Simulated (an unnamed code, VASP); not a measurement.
**One calculation of Hf, two programs**

```
Hf
1.0
     2.89132    0.00000    0.00000
     0.00000    2.89132    0.00000
     0.00000    0.00000    2.89132
Hf
1
Direct
  0.00000 0.00000 0.00000
```

Alike in both runs: task relaxation of cell and atoms; functional r2SCAN; k mesh 11 × 11 × 11; occupations fermi-dirac, width 0.1 eV; no spin polarisation.

|  | VASP | unnamed code |
| --- | --- | --- |
| version | VASP 6.6.1 | unnamed code |
| potentials or method | VASP PAW PBE potentials, release 64 (Hf_pv) | plane waves (500 eV) with PAW, scalar-relativistic |
| plane-wave cutoff (eV) | 550 | 500 |
| valence electrons in the cell | 10 | 26 |

The unnamed code gave:

- relaxed volume (Å³/atom): 24.39
- relaxed length of the cell vector where the two differ most in proportion (Å): 2.900

**Question.** Estimate VASP's values.

**Answer.** Relaxed volume (Å³/atom): 24.29; relaxed length of the cell vector where the two differ most in proportion (Å): 2.896.

VASP's potentials were made for PBE, not for r2SCAN. VASP's potentials hold 10 valence electrons a cell and the unnamed code's 26, so a difference there can come from the potentials and not from the codes.

Spin-orbit coupling is off throughout.

Run times:

|  | VASP | unnamed code |
| --- | --- | --- |
| wall time | not given | 17 s |
| run on | 1 core | 1 thread |
| processor | Intel Xeon 8259CL | Intel Xeon Platinum 8259CL (Skylake/Cascade Lake) |
| launch command | `mpirun -np 1 vasp_std > vasp.out` | `dft run input.yaml --threads 1 --pin off --max-ram 3584MiB --backend cpu --events-out ev --progress --plain --runs-dir out` |

Each run was timed once on a host shared with other jobs, which can slow it. The unnamed code's time covers its whole relaxation, of 4 steps. The unnamed code was a development build.
